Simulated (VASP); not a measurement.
# CaF2 (Fm-3m) in VASP: G0W0 quasiparticle levels with PBE

Aim: the G0W0 quasiparticle levels of CaF2 with PBE.

Program: VASP 6.6.1. These are calculated values, not measurements. Logs are shortened: lines on timing, memory, paths and dates and some standing lists are left out, and cuts for length are marked.

### Step 1. The cell of the first run

It takes space group Fm-3m (No. 225, cubic). Conventional cell: a = 5.439 Å, b = 5.439 Å, c = 5.439 Å, α = 90.00°, β = 90.00°, γ = 90.00°. Within 3.1 Å of Ca (site symmetry m-3m) lie 8 F at 2.36 Å. Within 3.1 Å of F (site symmetry -43m) lie 4 Ca at 2.36 Å and 6 F at 2.72 Å.

### Step 2. G0W0 quasiparticle levels, PBE

File POSCAR:

```
CaF2
1.0
    0.0000000000      2.7195929739      2.7195929739
    2.7195929739      0.0000000000      2.7195929739
    2.7195929739      2.7195929739      0.0000000000
Ca F
1 2
Direct
    0.0000000000      0.0000000000      0.0000000000
    0.2500000000      0.2500000000      0.2500000000
    0.7500000000      0.7500000000      0.7500000000
```

File INCAR.step1:

```
SYSTEM = CaF2
  PREC = Accurate
  ENCUT = 500
  EDIFF = 1E-8
  ISMEAR = 0
  SIGMA = 0.01
  LREAL = .FALSE.
  LASPH = .TRUE.
  NELM = 80
  ALGO = Normal
  LWAVE = .TRUE.
  LCHARG = .FALSE.
  GGA = PE
```

File INCAR.step2:

```
SYSTEM = CaF2
  PREC = Accurate
  ENCUT = 500
  EDIFF = 1E-8
  ISMEAR = 0
  SIGMA = 0.01
  LREAL = .FALSE.
  LASPH = .TRUE.
  NELM = 1
  ALGO = Exact
  LWAVE = .TRUE.
  LCHARG = .FALSE.
  GGA = PE
  NBANDS = 65
  LOPTICS = .TRUE.
  ISTART = 1
```

File INCAR.step3:

```
SYSTEM = CaF2
  PREC = Accurate
  ENCUT = 500
  EDIFF = 1E-8
  ISMEAR = 0
  SIGMA = 0.01
  LREAL = .FALSE.
  LASPH = .TRUE.
  ALGO = EVGW0
  LWAVE = .FALSE.
  LCHARG = .FALSE.
  GGA = PE
  NELMGW = 1
  NBANDS = 65
  ENCUTGW = 150.0
  NOMEGA = 48
  PRECFOCK = Fast
  ISTART = 1
  NBANDSGW = 20
```

File KPOINTS:

```
regular mesh
0
G
  8 8 8
  0 0 0
```

Potentials or basis: VASP PAW PBE potentials, release 64 (Ca_sv_GW, F_GW).

Command:

```
$ cat potpaw_PBE.64/Ca_sv_GW/POTCAR potpaw_PBE.64/F_GW/POTCAR > POTCAR
$ cp INCAR.step1 INCAR
$ mpirun -np 1 vasp_std > vasp.out
$ cp INCAR.step2 INCAR
$ mpirun -np 1 vasp_std > vasp.out
$ cp INCAR.step3 INCAR
$ mpirun -np 1 vasp_std > vasp.out
```

OUTCAR:

```text
SYSTEM = CaF2
   PREC = Accurate
   ENCUT = 500
   EDIFF = 1E-8
   ISMEAR = 0
   LREAL = .FALSE.
   LASPH = .TRUE.
   GGA = PE
   NELMGW = 1
   ENCUTGW = 150.0
   PRECFOCK = Fast
   ISTART = 1

 ion  position               nearest neighbor table
   1  0.000  0.000  0.000-   3 2.36   3 2.36   2 2.36   3 2.36   2 2.36   2 2.36   3 2.36   2 2.36

   2  0.250  0.250  0.250-   1 2.36   1 2.36   1 2.36   1 2.36
   3  0.750  0.750  0.750-   1 2.36   1 2.36   1 2.36   1 2.36

  LATTYP: Found a face centered cubic cell.
 ALAT       =     5.4391859478

  Lattice vectors:

 A1 = (   0.0000000000,   2.7195929739,   2.7195929739)
 A2 = (   2.7195929739,   0.0000000000,   2.7195929739)
 A3 = (   2.7195929739,   2.7195929739,   0.0000000000)

Analysis of symmetry for initial positions (statically):
=====================================================================
 Subroutine PRICEL returns:
 Original cell was already a primitive cell.

 Routine SETGRP: Setting up the symmetry group for a
 face centered cubic supercell.

 Subroutine GETGRP returns: Found 48 space group operations
 (whereof 48 operations were pure point group operations)
 out of a pool of 48 trial point group operations.

The static configuration has the point symmetry O_h .

Analysis of symmetry for dynamics (positions and initial velocities):
=====================================================================
 Subroutine PRICEL returns:
 Original cell was already a primitive cell.

 Routine SETGRP: Setting up the symmetry group for a
 face centered cubic supercell.

 Subroutine GETGRP returns: Found 48 space group operations
 (whereof 48 operations were pure point group operations)
 out of a pool of 48 trial point group operations.

The dynamic configuration has the point symmetry O_h .

 Subroutine INISYM returns: Found 48 space group operations
 (whereof 48 operations are pure point group operations),
 and found     1 'primitive' translations

----------------------------------------------------------------------------------------

                                     Primitive cell

  volume of cell :      40.2292

  direct lattice vectors                    reciprocal lattice vectors
     0.000000000  2.719592974  2.719592974    -0.183851041  0.183851041  0.183851041
     2.719592974  0.000000000  2.719592974     0.183851041 -0.183851041  0.183851041
     2.719592974  2.719592974  0.000000000     0.183851041  0.183851041 -0.183851041

  length of vectors
     3.846085268  3.846085268  3.846085268     0.318439344  0.318439344  0.318439344

  position of ions in fractional coordinates (direct lattice)
     0.000000000  0.000000000  0.000000000
     0.250000000  0.250000000  0.250000000
     0.750000000  0.750000000  0.750000000

  ion indices of the primitive-cell ions
   primitive index   ion index
                 1           1
                 2           2
                 3           3

----------------------------------------------------------------------------------------

 KPOINTS: regular mesh

Automatic generation of k-mesh.
 Grid dimensions read from file:
 generate k-points for:    8    8    8

 Generating k-lattice:

  Cartesian coordinates                     Fractional coordinates (reciprocal lattice)
    -0.022981380  0.022981380  0.022981380     0.125000000  0.000000000  0.000000000
     0.022981380 -0.022981380  0.022981380     0.000000000  0.125000000  0.000000000
     0.022981380  0.022981380 -0.022981380     0.000000000  0.000000000  0.125000000

  Length of vectors
     0.039804918  0.039804918  0.039804918

  Shift w.r.t. Gamma in fractional coordinates (k-lattice)
     0.000000000  0.000000000  0.000000000

 Subroutine IBZKPT returns following result:
 ===========================================

 Found     29 irreducible k-points:

 Following reciprocal coordinates:
            Coordinates               Weight
  0.000000  0.000000  0.000000      1.000000
  0.125000  0.000000  0.000000      8.000000
  0.250000  0.000000  0.000000      8.000000
  0.375000  0.000000  0.000000      8.000000
  0.500000  0.000000  0.000000      4.000000
  0.125000  0.125000  0.000000      6.000000
[... 16 lines left out ...]
  0.500000  0.250000  0.125000     48.000000
 -0.375000  0.250000  0.125000     24.000000
 [... further k-points ...]
   k-points           NKPTS =     29   k-points in BZ     NKDIM =    512   number of bands    NBANDS=     65
   number of dos      NEDOS =    301   number of ions     NIONS =      3
   total plane-waves  NPLWV =  21952
   dimension x,y,z NGX =    28 NGY =   28 NGZ =   28
   dimension x,y,z NGXF=    56 NGYF=   56 NGZF=   56
   ions per type =               1   2
   NGX,Y,Z   is equivalent  to a cutoff of  12.10, 12.10, 12.10 a.u.
   NGXF,Y,Z  is equivalent  to a cutoff of  24.21, 24.21, 24.21 a.u.
 SYSTEM =  CaF2
   PREC   = accura    normal or accurate (medium, high low for compatibility)
   ISTART =      1    job   : 0-new  1-cont  2-samecut
   ICHARG =      0    charge: 1-file 2-atom 10-const
   ISPIN  =      1    spin polarized calculation?
   LNONCOLLINEAR =      F non collinear calculations
   LSORBIT =      F    spin-orbit coupling
   LASPH  =      T    aspherical Exc in radial PAW
   ENCUT  =  500.0 eV  36.75 Ry    6.06 a.u.   7.01  7.01  7.01*2*pi/ulx,y,z
   NELM   =     60;   NELMIN=  2; NELMDL=  0     # of ELM steps
   EDIFF  = 0.1E-07   stopping-criterion for ELM
   LREAL  =      F    real-space projection
   EDIFFG = 0.1E-06   stopping-criterion for IOM
   NSW    =      0    number of steps for IOM
   IBRION =     -1    ionic relax: 0-MD 1-quasi-New 2-CG
   NFREE  =      0    steps in history (QN), initial steepest desc. (CG)
   ISIF   =      0    stress and relaxation
   ISYM   =      3    0-nonsym 1-usesym 2-fastsym
   POTIM  = 0.5000    time-step for ionic-motion
   TEBEG  =    0.0;   TEEND  =   0.0 temperature during run
   PSTRESS=    0.0 pullay stress
   NELECT =      24.0000    total number of electrons
   NUPDOWN=      -1.0000    fix difference up-down
   EMIN   =  10.00;   EMAX   =-10.00  energy-range for DOS
   EFERMI =   0.00;   METHOD = LEGACY
   ISMEAR =     0;   SIGMA  =   0.01  broadening in eV -4-tet -1-fermi 0-gaus
   EFERMI_NEDOS =   21; number of points for ismear=-14 and -15
   IALGO  =     38    algorithm
   IMIX   =      4    mixing-type and parameters
     AMIX     =   0.40;   BMIX     =  1.00
     AMIX_MAG =   1.60;   BMIX_MAG =  1.00
  volume/ion in A,a.u.               =      13.41        90.49
  Fermi-wavevector in a.u.,A,eV,Ry     =   1.378155  2.604335 25.841690  1.899311
  Thomas-Fermi vector in A             =   2.503242
   LORBIT       =      0    0 simple, 1 ext, 2 COOP (PROOUT), +10 PAW based schemes
   GGA     = PE    functional components
   LHFCALC =     T    Hartree Fock is set to
   PRECFOCK=fast      Normal, Fast or Accurate (Low or Medium for compatibility)
   ENCUT4O =  -1.0   cutoff for four orbital integrals eV
   NKREDX  =     1    reduce k-point grid by
   NKREDY  =     1    reduce k-point grid by
   NKREDZ  =     1    reduce k-point grid by
   AEXX    =    1.0000 exact exchange contribution
   HFSCREEN=    0.0000 screening length (either q_TF or 0.3 A-1)
   HFSCREENC=   0.0000 screening length for correlation (either q_TF or 0.3 A-1)
   ENCUTFOCK=  -1.0 apply spherical cutoff to Coloumb kernel
   IVDW    =     0    specifies the selected vdW correction
   LEPSILON=     F    determine dielectric tensor
   LRPA    =     F    only Hartree local field effects (RPA)
   LRPAFORCE           =     F    calculate RPA forces
   ENCUTGW             = 150.0    cutoff for response function in eV
   ENCUTGWSOFT         = 120.0    soft cutoff for Coulomb kernel in GW response function in eV
   ENCUTLF             =  -1.0    cutoff for local field effects
   NELMGW              =     1    number of iterations in solving QP/BSE equation
   NELMHF              =     1    number of iterations in the inner HF iteration
   NKREDLFX            =     1    NKREDLFY  =   1   NKREDLFZ  =   1
 non-spin polarized calculation
 Gauss-broadening in eV      SIGMA  =   0.01
  energy-cutoff  :      500.00
  volume of cell :       40.23
 maximum number of plane-waves:      1036
  NGX = 16; NGY = 16; NGZ = 16
   NGX = 13   NGY = 13   NGZ = 13
 maximum number of plane-waves:       176

 QP shifts <psi_nk| G(iteration)W_0 |psi_nk>: iteration 1
 for sc-GW calculations column KS-energies equals QP-energies in previous step
 and V_xc(KS)=  KS-energies - (<T + V_ion + V_H > + <T+V_H+V_ion>^1  + <V_x>^1)

 k-point   1 :       0.0000    0.0000    0.0000
  band No.  KS-energies  QP-energies   sigma(KS)   V_xc(KS)     V^pw_x(r,r')   Z            occupation Imag(sigma)

      1     -34.8831     -37.0701     -23.9525     -20.6896     -34.4643       0.6703       2.0000       0.9721
      2     -18.8684     -22.5269     -27.7030     -22.5997     -36.7301       0.7169       2.0000       0.9196
      3     -18.0783     -21.7799     -28.6513     -23.5314     -37.5962       0.7230       2.0000       0.8651
      4     -15.8218     -19.0172     -23.9141     -19.9928     -27.9740       0.8149       2.0000       0.2249
      5     -15.8218     -19.0172     -23.9141     -19.9928     -27.9740       0.8149       2.0000       0.2249
      6     -15.8218     -19.0172     -23.9141     -19.9928     -27.9740       0.8149       2.0000       0.2249
[... 12 lines left out ...]
     19      18.1226      19.4566      -6.5109      -8.0566      -2.9463       0.8631       0.0000      -0.1812
     20      18.1226      19.4566      -6.5109      -8.0566      -2.9463       0.8631       0.0000      -0.1812

 k-point   2 :       0.1250    0.0000    0.0000
  band No.  KS-energies  QP-energies   sigma(KS)   V_xc(KS)     V^pw_x(r,r')   Z            occupation Imag(sigma)

      1     -34.8781     -37.0643     -23.9558     -20.6953     -34.4674       0.6705       2.0000       0.9684
      2     -18.9101     -22.5551     -27.5632     -22.4831     -36.5092       0.7175       2.0000       0.9070
      3     -18.1237     -21.8221     -28.5925     -23.4760     -37.5367       0.7228       2.0000       0.8676
      4     -15.8285     -19.0241     -23.9083     -19.9849     -27.9715       0.8145       2.0000       0.2271
      5     -15.8285     -19.0241     -23.9083     -19.9849     -27.9715       0.8145       2.0000       0.2271
      6     -15.7524     -18.9666     -24.0953     -20.1508     -28.2470       0.8148       2.0000       0.2427
[... 12 lines left out ...]
     19      17.4239      18.7753      -6.8493      -8.4239      -3.3104       0.8582       0.0000      -0.1689
     20      18.4604      19.8581      -6.7041      -8.3271      -3.0898       0.8612       0.0000      -0.1934
[... 487 lines left out ...]
      4     -15.8845     -19.0845     -23.8540     -19.9126     -27.9447       0.8119       2.0000       0.2458
      5     -15.7107     -18.9508     -24.3083     -20.3255     -28.5969       0.8135       2.0000       0.2707
      6     -15.4263     -18.6978     -24.8559     -20.8332     -29.3498       0.8133       2.0000       0.3047
[... 12 lines left out ...]
     19      15.9976      18.0171      -9.3200     -11.7187      -5.7588       0.8419       0.0000      -0.1618
     20      18.4543      20.4366      -8.9183     -11.2800      -5.1644       0.8394       0.0000      -0.2246

 k-point  24 :      -0.3750    0.2500    0.1250
  band No.  KS-energies  QP-energies   sigma(KS)   V_xc(KS)     V^pw_x(r,r')   Z            occupation Imag(sigma)

      1     -34.8418     -37.0326     -23.9794     -20.7345     -34.4881       0.6752       2.0000       0.9424
      2     -18.9331     -22.5277     -27.1047     -22.1223     -35.6552       0.7215       2.0000       0.8400
      3     -18.7003     -22.3287     -27.6369     -22.5893     -36.4034       0.7188       2.0000       0.8663
      4     -15.8924     -19.0917     -23.8459     -19.9022     -27.9398       0.8112       2.0000       0.2483
      5     -15.6634     -18.9064     -24.3900     -20.4030     -28.7050       0.8134       2.0000       0.2749
      6     -15.4052     -18.6846     -24.9472     -20.9114     -29.4929       0.8126       2.0000       0.3129
[... 12 lines left out ...]
     19      15.4687      17.7660     -10.5558     -13.2848      -7.0111       0.8418       0.0000      -0.1506
     20      19.0641      21.2985      -9.1596     -11.8478      -5.2529       0.8312       0.0000      -0.2708

 [... further k-points ...]
```

It took 55 min on 1 thread of Intel Xeon 8259CL, shared host; peak memory 1.2 GiB.

Results:

```yaml
Quasiparticle_gap: 10.39 eV
Least_direct_quasiparticle_gap: 10.71 eV
Band_gap_of_the_starting_levels_on_the_mesh: 7.38 eV
Least_direct_gap_of_the_starting_levels_on_the_mesh: 7.63 eV
```

Caveat: bands, screening cutoff and mesh are small and nothing is extrapolated, so the quasiparticle values aren't converged.
